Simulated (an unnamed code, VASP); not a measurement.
**One calculation of InAg2, two programs**

```
CELL_PARAMETERS angstrom
3.18116 0.01046 0.01878
0.01851 5.29777 0.05824
0.04524 0.07863 7.17354
ATOMIC_POSITIONS crystal
In 0.49962 0.50014 0.99977
In 0.99975 0.00014 0.00023
Ag 0.00081 0.33174 0.34079
Ag 0.50019 0.83148 0.34078
Ag 0.50006 0.16811 0.65921
Ag 0.99957 0.66838 0.65923
```

Change from the starting cell: cell x2, atoms moved at random (sigma 0.05 Å) and cell strained at random (1.5 %), then relaxed without symmetry.

Alike in both runs: functional PBE; k mesh 8 × 4 × 4; occupations gaussian, width 0.2 eV; no spin polarisation.

The unnamed code relaxed the structure, and its values are those at the end. VASP's run is a single point on that final structure, the one shown.

|  | VASP | unnamed code |
| --- | --- | --- |
| version | VASP 6.6.1 | unnamed code |
| potentials or method | VASP PAW PBE potentials, release 64 (In_d, Ag) | scalar-relativistic, plane waves, PAW |
| plane-wave cutoff (eV) | 520 | 420 |
| valence electrons in the cell | 70 | 102 |

```csv
,VASP,unnamed code,unnamed code less VASP
gap on the k mesh at the Fermi level (eV),none,none,-
pressure (GPa),0.0,0.0,+0.05
rms of the force components (eV/Å),0.003,0.003,+0.0004
```

A gap of «none» marks a metal or a gap that the smearing closes. VASP's potentials hold 70 valence electrons a cell and the unnamed code's 102, so a difference there can come from the potentials and not from the codes.

Cost of the runs:

- unnamed code: 7.3 min of wall time on 1 thread of an Intel Xeon at 2.5 GHz (Skylake/Cascade Lake), started by `dft run input.yaml --threads 1 --pin off --max-ram 2560MiB --backend cpu --events-out ev --progress --plain --runs-dir out`.

Each time is that of a single run on a shared host, so it is rough. The unnamed code's time covers its whole relaxation, of 5 steps. The unnamed code was a development build.
